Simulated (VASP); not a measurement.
A run of VASP 6.6.1:

The input INCAR:

```
SYSTEM = MgO
ALGO = Normal ; DIPOL = 0.5 0.5 0.500
EDIFF = 1E-6 ; ENCUT = 520
GGA = PE ; GGA_COMPAT = .False.
IDIPOL = 3 ; ISIF = 2
ISMEAR = 0 ; LASPH = .True.
LCHARG = .True. ; LDIPOL = .True.
LELF = .True. ; LREAL = .False.
LVACPOTAV = .True. ; LVHAR = .True.
LWAVE = .False. ; NBANDS = 11
NELM = 120 ; NELMDL = -8
PREC = Accurate ; SIGMA = 0.02
```

File KPOINTS:

```
k-points
0
Gamma
  9 9 1
  0 0 0
```

The input POSCAR:

```
MgO
1.0
    3.2640000000      0.0000000000      0.0000000000
   -1.6320000000      2.8267069180      0.0000000000
    0.0000000000      0.0000000000     28.0000000000
Mg O
1 1
Direct
    0.3333333333      0.6666666667      0.5153035714
    0.6666666667      0.3333333333      0.4846964286
```

Potentials or basis: VASP PAW PBE potentials, release 64 (Mg, O).

The run is started by

```console
$ cat potpaw_PBE.64/Mg/POTCAR potpaw_PBE.64/O/POTCAR > POTCAR
$ mpirun -np 1 vasp_std > vasp.out
```

Hardware: 1 thread of Intel(R) Xeon(R) Processor (Emerald Rapids) (shared host).

**Question.** Estimate the wall time of this run.

**Answer.** Wall time 110 s on 1 thread of Intel(R) Xeon(R) Processor (Emerald Rapids), with other jobs on the host, peak memory 0.34 GiB. Counts: scf iterations 27, k points 12.
